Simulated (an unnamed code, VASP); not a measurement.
Two plane-wave programs on Rh

```
CELL_PARAMETERS angstrom
0.00000 1.89785 1.89785
1.89785 0.00000 1.89785
1.89785 1.89785 0.00000
ATOMIC_POSITIONS crystal
Rh 0.00000 0.00000 0.00000
```

Alike in both runs: functional revPBE; k mesh 7 × 7 × 7; occupations fermi-dirac, width 0.05 eV; no spin polarisation.

```csv
,VASP,unnamed code
version,VASP 6.6.1,unnamed code
potentials or method,"VASP PAW PBE potentials, release 64 (Rh_pv)",unnamed-code PAW
plane-wave cutoff (eV),520,420
valence electrons in the cell,15,17
task,single point,projected density of states
```

```csv
,VASP,unnamed code,unnamed code less VASP
gap on the k mesh at the Fermi level (eV),none,none,-
pressure (GPa),9.7,9.6,-0.16
```

VASP's potentials were made for PBE, not for revPBE. A gap of «none» marks a metal or a gap that the smearing closes. VASP's potentials hold 15 valence electrons a cell and the unnamed code's 17, so a difference there can come from the potentials and not from the codes.

The k mesh is coarse, so the values compare programs but aren't converged.

Run times:

- unnamed code: 1 s of wall time on 2 threads of an Arm Neoverse N1, started by `dft run input.yaml --threads 2 --pin off --max-ram 5632MiB --backend cpu --events-out ev --progress --plain --runs-dir out`.

Each time is that of a single run on a shared host, so it is rough. A run may also have computed things that aren't shown. The unnamed code was a development build. These times show the scale of the cost.
